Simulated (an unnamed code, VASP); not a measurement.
One calculation of LaAgS2, two programs

POSCAR

```
LaAgS2
1.0
    2.1939368050      1.2666700049      6.1071201954
   -2.1939368050      1.2666700049      6.1071201954
    0.0000000000     -2.5333400099      6.1071201954
Ag La S
1 1 2
Direct
    1.0000000000      0.0000000000      0.0000000000
    0.5000000000      0.5000000000      0.5000000000
    0.2488838271      0.2488838271      0.2488838271
    0.7511161729      0.7511161729      0.7511161729
```

Contents of INCAR.step1:

```
  ALGO = Normal
  EDIFF = 1E-4
  ENCUT = 520
  GGA = PE
  ISMEAR = 0
  LASPH = T
  LCHARG = F
  LREAL = F
  LWAVE = T
  NBANDS = 25
  NELM = 60
  PREC = Accurate
  SIGMA = 0.01
```

Contents of INCAR.step2:

```
  ALGO = Normal
  EDIFF = 1E-6
  ENCUT = 520
  ISIF = 2
  ISMEAR = 0
  ISTART = 1
  LASPH = T
  LCHARG = F
  LMIXTAU = T
  LREAL = F
  LWAVE = F
  METAGGA = R2SCAN
  NBANDS = 25
  NELM = 60
  PREC = Accurate
  SIGMA = 0.01
```

KPOINTS

```
k-points
0
Gamma
  8 8 8
```

Input for the unnamed code:

```yaml
crystal:
  lattice:
    - [2.193936805, 1.2666700049, 6.1071201954]
    - [-2.193936805, 1.2666700049, 6.1071201954]
    - [0.0, -2.5333400099, 6.1071201954]
  atoms:
    - { symbol: Ag, position: [1.0, 0.0, 0.0] }
    - { symbol: La, position: [0.5, 0.5, 0.5] }
    - { symbol: S, position: [0.2488838271, 0.2488838271, 0.2488838271] }
    - { symbol: S, position: [0.7511161729, 0.7511161729, 0.7511161729] }
kpoints:
  mp_grid: { grid: [8, 8, 8] }
  band_path:
    path:
      - [0.0, 0.0, 0.0]
      - [0.5, 0.5, 0.5]
      - [0.8046544142, 0.1953455858, 0.5]
      - [0.5, -0.1953455858, 0.1953455858]
      - [0.5, 0.0, 0.0]
      - [0.3476727929, -0.3476727929, 0.0]
      - [0.6523272071, 0.0, 0.3476727929]
      - [0.5, 0.0, 0.5]
      - [0.0, 0.25, 0.25]
      - [-0.005208, 0.25, 0.25]
    npoints: 1
hamiltonian:
  xc: r2scan
scf:
  occupations: { method: fixed }
  n_extra_bands: 5
output:
  forces: true
  stress: true
  eigenvalues: true
```

Change from the starting cell: hydrostatic strain +3.0%.

Alike in both runs: task single point; functional r2SCAN; k mesh 8 × 8 × 8; no spin polarisation.

```csv
,VASP,unnamed code
version,VASP 6.6.1,unnamed code
potentials or method,"VASP PAW PBE potentials, release 64 (Ag, La, S)","plane waves, PAW"
plane-wave cutoff (eV),520,500
occupations,"gaussian, width 0.01 eV",fixed
valence electrons in the cell,34,42
```

|  | VASP | unnamed code | unnamed code less VASP |
| --- | --- | --- | --- |
| gap on the k mesh at the Fermi level (eV) | 2.57 | 2.60 | +0.020 |
| pressure (GPa) | -4.9 | -4.7 | +0.16 |
| traceless stress, the component that is largest in VASP (GPa) | 1.23 | 1.21 | -0.024 |

VASP's potentials were made for PBE, not for r2SCAN. VASP's potentials hold 34 valence electrons a cell and the unnamed code's 42, so a difference there can come from the potentials and not from the codes.

Neither program's run includes spin-orbit coupling.

Run times:

- unnamed code: 11 s of wall time on 4 threads of an AMD EPYC (Zen 3), started by `dft run input.yaml --threads 4 --pin off --max-ram 4608MiB --backend cpu --events-out ev --progress --plain --runs-dir out`.

Each time is that of a single run on a shared host, so it is rough. A run may also have computed things that aren't shown. The unnamed code was a development build. These times show the scale of the cost.
